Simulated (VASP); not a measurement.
# Si14C13 (a cell with a defect) in VASP: a series of runs, part 2 of 2

VASP 6.6.1. Earlier steps stand in the parts before.

## Step 3: Single point, PBE

INCAR reads:

```
SYSTEM = Si14C13
PREC = Accurate ; ENCUT = 520
EDIFF = 1E-6 ; ISMEAR = -1
SIGMA = 0.01 ; LREAL = Auto
LASPH = .True. ; NELM = 100
ALGO = Normal ; ISIF = 2
LWAVE = .False. ; LCHARG = .False.
GGA = PE ; NBANDS = 141
```

KPOINTS reads:

```
Automatic mesh
0
Gamma
  3 3 3
  0 0 0
```

POSCAR reads:

```
Si14C13
1.0
    0.0000000000      6.5370000000      6.5370000000
    6.5370000000      0.0000000000      6.5370000000
    6.5370000000      6.5370000000      0.0000000000
Si C
28 26
Direct
   -0.0106445230     -0.0106445230     -0.0106445230
   -0.0106445230     -0.0106445230      0.3652669023
    0.0002995646      0.0002995646      0.6663671020
   -0.0106445230      0.3652669023     -0.0106445230
   -0.0001305103      0.3335543920      0.3335543920
   -0.0001305103      0.3335543920      0.6663550597
    0.0002995646      0.6663671020      0.0002995646
   -0.0001305103      0.6663550597      0.3335543920
    0.0002995646      0.6663671020      0.6663671020
    0.3652669023     -0.0106445230     -0.0106445230
    0.3335543920     -0.0001305103      0.3335543920
    0.3335543920     -0.0001305103      0.6663550597
    0.3335543920      0.3335543920     -0.0001305103
    0.3333333333      0.3333333333      0.3333333333
    0.3335543920      0.3335543920      0.6663550597
    0.3335543920      0.6663550597     -0.0001305103
    0.3335543920      0.6663550597      0.3335543920
    0.3332658314      0.6666891673      0.6666891673
    0.6663671020      0.0002995646      0.0002995646
    0.6663550597     -0.0001305103      0.3335543920
    0.6663671020      0.0002995646      0.6663671020
    0.6663550597      0.3335543920     -0.0001305103
    0.6663550597      0.3335543920      0.3335543920
    0.6666891673      0.3332658314      0.6666891673
    0.6663671020      0.6663671020      0.0002995646
    0.6666891673      0.6666891673      0.3332658314
    0.6666891673      0.6666891673      0.6666891673
    0.0833333333      0.0833333333      0.0833333333
    0.0838190029      0.0838190029      0.4216810971
    0.0838190029      0.0838190029      0.7440142304
    0.0838190029      0.4216810971      0.0838190029
    0.0834272120      0.4166353738      0.4166353738
    0.0838190029      0.4216810971      0.7440142304
    0.0838190029      0.7440142304      0.0838190029
    0.0838190029      0.7440142304      0.4216810971
    0.0829987623      0.7501115237      0.7501115237
    0.4216810971      0.0838190029      0.0838190029
    0.4166353738      0.0834272120      0.4166353738
    0.4216810971      0.0838190029      0.7440142304
    0.4166353738      0.4166353738      0.0834272120
    0.4166353738      0.4166353738      0.4166353738
    0.4166348015      0.4166348015      0.7500318652
    0.4216810971      0.7440142304      0.0838190029
    0.4166348015      0.7500318652      0.4166348015
    0.4166348015      0.7500318652      0.7500318652
    0.7440142304      0.0838190029      0.0838190029
    0.7440142304      0.0838190029      0.4216810971
    0.7501115237      0.0829987623      0.7501115237
    0.7440142304      0.4216810971      0.0838190029
    0.7500318652      0.4166348015      0.4166348015
    0.7500318652      0.4166348015      0.7500318652
    0.7501115237      0.7501115237      0.0829987623
    0.7500318652      0.7500318652      0.4166348015
    0.7501115237      0.7501115237      0.7501115237
```

Potentials or basis: VASP PAW PBE potentials, release 64 (Si, C).

Run with:

```
cat potpaw_PBE.64/Si/POTCAR potpaw_PBE.64/C/POTCAR > POTCAR
mpirun -np 1 vasp_std > vasp.out
```

It took 6.8 min on 1 thread of Intel Xeon 6975P-C (Granite Rapids), shared host; peak memory 0.75 GiB.

It converged, with:

```yaml
Free_energy: -398.1805 eV
Pressure: 9.5 GPa
Largest_force: 0.027 eV/Å
Band_gap_on_the_k_mesh: 0.77 eV
```

Forces on the atoms (eV/Å):
```
Si   0.007  0.007  0.007
Si  -0.007 -0.007  0.007
Si   0.000  0.000  0.024
Si  -0.007  0.007 -0.007
Si   0.004 -0.002 -0.002
Si   0.002 -0.004 -0.002
Si   0.000  0.024  0.000
Si   0.002 -0.002 -0.004
Si  -0.024  0.000  0.000
Si   0.007 -0.007 -0.007
Si  -0.002  0.004 -0.002
Si  -0.004  0.002 -0.002
Si  -0.002 -0.002  0.004
Si   0.000  0.000  0.000
Si   0.002  0.002  0.004
Si  -0.004 -0.002  0.002
Si   0.002  0.004  0.002
Si   0.016 -0.016 -0.016
Si   0.024  0.000  0.000
Si  -0.002  0.002 -0.004
Si   0.000 -0.024  0.000
Si  -0.002 -0.004  0.002
Si   0.004  0.002  0.002
Si  -0.016  0.016 -0.016
Si   0.000  0.000 -0.024
Si  -0.016 -0.016  0.016
Si   0.016  0.016  0.016
Si   0.000  0.000  0.000
C    0.001  0.001 -0.020
C   -0.001 -0.001 -0.020
C    0.001 -0.020  0.001
C   -0.006  0.006  0.006
C    0.020 -0.001  0.001
C   -0.001 -0.020 -0.001
C    0.020  0.001 -0.001
C   -0.001  0.001  0.001
C   -0.020  0.001  0.001
C    0.006 -0.006  0.006
C   -0.001  0.020  0.001
C    0.006  0.006 -0.006
C   -0.006 -0.006 -0.006
C    0.000  0.000 -0.006
C   -0.001  0.001  0.020
C    0.000 -0.006  0.000
C    0.006  0.000  0.000
C   -0.020 -0.001 -0.001
C    0.001  0.020 -0.001
C    0.001 -0.001  0.001
C    0.001 -0.001  0.020
C   -0.006  0.000  0.000
C    0.000  0.006  0.000
C    0.001  0.001 -0.001
C    0.000  0.000  0.006
C   -0.001 -0.001 -0.001
```

Levels at points of the mesh, in eV from the valence-band top:
```
           k point  band 105  band 106  band 107  band 108  band 109  band 110  band 111  band 112
(0.00, 0.00, 0.00)     -0.99      0.00      0.00      0.00      1.75      1.75      1.75      1.85
```
